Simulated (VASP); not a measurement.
A run of VASP 6.6.1 is set up as follows.

The input INCAR:

```
  ALGO = Normal
  DIPOL = 0.5 0.5 0.500
  EDIFF = 1E-6
  ENCUT = 520
  GGA = PE
  GGA_COMPAT = False
  IDIPOL = 3
  ISIF = 2
  ISMEAR = 0
  IVDW = 12
  LASPH = True
  LCHARG = False
  LDIPOL = True
  LREAL = False
  LWAVE = False
  NBANDS = 11
  NELM = 120
  NELMDL = -8
  PREC = Accurate
  SIGMA = 0.02
```

KPOINTS

```
k-points
0
Gamma
  12 12 1
```

File POSCAR:

```
BN
1.0
    2.5140000000      0.0000000000      0.0000000000
   -1.2570000000      2.1771878651      0.0000000000
    0.0000000000      0.0000000000     28.0000000000
B N
1 1
Direct
    0.3333333333      0.6666666667      0.5025535714
    0.6666666667      0.3333333333      0.4974464286
```

Potentials or basis: VASP PAW PBE potentials, release 64 (B, N).

The run is started by

```bash
$ cat potpaw_PBE.64/B/POTCAR potpaw_PBE.64/N/POTCAR > POTCAR
$ mpirun -np 1 vasp_std > vasp.out
```

(1) Predict the band gap on the k mesh.

(2) Estimate the dispersion energy per atom.

(3) Predict the largest force.

Results:

(1) 4.31 eV, indirect (least direct gap 4.53 eV).

(2) -0.077 eV.

(3) 2.070 eV/Å.

The PBE+D3(BJ) single point behind this (2 atoms in its input) took 32 s of wall time on one MPI rank of Intel Xeon 6975P-C (Granite Rapids). The host was shared with other jobs.
